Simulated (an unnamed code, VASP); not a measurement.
**SiC in VASP and in the unnamed code**

```xyz
2
Lattice="3.0446 0.0000 0.0000 -1.5223 2.6367 0.0000 0.0000 0.0000 18.0000" Properties=species:S:1:pos:R:3 pbc="T T T"
Si    0.0000    1.7578    9.0000
C     1.5223    0.8789    9.0000
```

Alike in both runs: task single point; functional PBEsol; k mesh 6 × 6 × 1; occupations gaussian, width 0.1 eV; no spin polarisation.

|  | VASP | unnamed code |
| --- | --- | --- |
| version | VASP 6.6.1 | unnamed code |
| potentials or method | VASP PAW PBE potentials, release 64 (Si, C), cutoff 520 eV | scalar-relativistic, plane waves, PAW |
| valence electrons in the cell | 8 | 8 |

|  | VASP | unnamed code | unnamed code less VASP |
| --- | --- | --- | --- |
| gap on the k mesh at the Fermi level (eV) | 2.60 | 2.61 | +0.010 |
| least direct gap on the mesh (eV) | 2.69 | 2.70 | +0.011 |

VASP's potentials were made for PBE, not for PBEsol. With one functional, cell and mesh, what is left measures potentials, basis and numerics. The unnamed code's warnings: slab cell height set.

Run times:

- unnamed code: 1.1 s of wall time on 4 threads of an Arm Neoverse V1, started by `dft run input.yaml --threads 4 --pin off --max-ram 11264MiB --backend cpu --events-out ev --progress --plain --runs-dir out`.

Each time is that of a single run on a shared host, so it is rough. A run may also have computed things that aren't shown. The unnamed code was a development build.
